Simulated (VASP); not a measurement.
Wanted: the native input for a VASP 6.6.1 run.

```yaml
Task: single point
Functional: PBE
Dispersion: D3(BJ)
Potentials_or_basis: VASP PAW PBE potentials, release 64 (Al)
Cutoff: 520 eV
k_mesh: 3 × 3 × 1
Occupations: fermi-dirac, width 0.1 eV
Spin: no spin polarisation
Dipole_correction: no
Further_INCAR_settings: LREAL = Auto; ALGO = Normal; EDIFF = 1e-07; NBANDS = 46
```

The structure of Al lies in POSCAR:

```
Al
1.0
    5.7275650000      0.0000000000      0.0000000000
    0.0000000000      5.7275650000      0.0000000000
    0.0000000000      0.0000000000     21.1000000000
Al
20
Direct
    0.0000000000      0.0000000000      0.0473933649
    0.5000030554      0.0000000000      0.0473933649
    0.0000000000      0.5000030554      0.0473933649
    0.5000030554      0.5000030554      0.0473933649
    0.2568456229      0.2862123782      0.1435450237
    0.7552773299      0.2984514362      0.1595876777
    0.2842743819      0.8126315459      0.1456587678
    0.7561852201      0.8062588552      0.1536303318
    0.0340633411      0.0547003831      0.2455687204
    0.4939446344      0.0228369298      0.2461469194
    0.0819545479      0.5741532396      0.2525876777
    0.5566239755      0.5645330957      0.2360236967
    0.2730479706      0.3206598266      0.3331374408
    0.7521171737      0.3504630676      0.3379052133
    0.2690672214      0.8171709967      0.3533838863
    0.7457619425      0.8239801731      0.3407345972
    0.0610381550      0.0899684246      0.4319004739
    0.5503735008      0.0940539304      0.4257914692
    0.0600255082      0.5161879437      0.4492985782
    0.5078074190      0.6107481975      0.4462180095
```

One way to write it, as run:

INCAR

```
  ALGO = Normal
  EDIFF = 1E-7
  ENCUT = 520
  GGA = PE
  ISIF = 2
  ISMEAR = -1
  IVDW = 12
  LASPH = T
  LCHARG = F
  LREAL = Auto
  LWAVE = F
  NBANDS = 46
  NELM = 60
  PREC = Accurate
  SIGMA = 0.1
```

KPOINTS

```
k-points
0
Gamma
  3 3 1
```

Potentials or basis: VASP PAW PBE potentials, release 64 (Al).

The run is started by

```bash
$ cat potpaw_PBE.64/Al/POTCAR > POTCAR
$ mpirun -np 1 vasp_std > vasp.out
```

Results of the run:

```yaml
Largest_force: 1.479 eV/Å
Band_gap_on_the_k_mesh: zero (band 30 reaches 1.69 eV, above the bottom of band 31 at 1.39 eV)
Dispersion_energy_per_atom: -0.256 eV
```

Caveat: the k points lie up to 0.37 Å⁻¹ apart.

It took 6.2 min on 1 thread of Intel(R) Xeon(R) Platinum 8375C CPU @ 2.90GHz (Ice Lake), on a shared host, peak memory 0.69 GiB.
